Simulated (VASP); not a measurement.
A run of VASP 6.6.1 is set up as follows.

Contents of INCAR:

```
PREC = Accurate ; ENCUT = 600
EDIFF = 1E-6 ; ISMEAR = 0
SIGMA = 0.1 ; LREAL = False
LASPH = True ; NELM = 60
ALGO = Normal ; ISIF = 3
LWAVE = False ; LCHARG = False
GGA = PE ; IBRION = 2
NSW = 90 ; EDIFFG = -0.02
```

The input KPOINTS:

```
Automatic mesh
0
Gamma
  12 12 12
```

File POSCAR:

```
Cd
1.0
    1.6080291515      0.9283960635      2.4492874100
   -1.6080291515      0.9283960635      2.4492874100
    0.0000000000     -1.8567921270      2.4492874100
Cd
1
Direct
    0.0000000000      0.0000000000      0.0000000000
```

Potentials or basis: VASP PAW PBE potentials, release 64 (Cd).

Run with:

```bash
$ cat potpaw_PBE.64/Cd/POTCAR > POTCAR
$ mpirun -np 1 vasp_std > vasp.out
```

Q: Predict the band gap on the k mesh.

A: Zero (bands 6 and 7 overlap by 3.01 eV).

Q: Predict the relaxed volume.

A: 23.21 Å³/atom.

Step by step:
```
step  energy change (eV)  largest force (eV/Å)  pressure (GPa)  volume (Å³)
   1              0.0000                0.0000            2.19        21.94
   2             -0.0075                0.0000            0.16        22.90
   3             -0.0076                0.0000           -0.16        23.09
   4             -0.0091                0.0000           -0.11        23.12
   5             -0.0127                0.0000           -0.15        23.19
   6             -0.0128                0.0000           -0.03        23.21
```

Time and hardware: a run of the PBE cell relaxation behind this needed 61 s (wall time) on one MPI rank of Intel Xeon 6975P-C (Granite Rapids). The host was shared with other jobs.
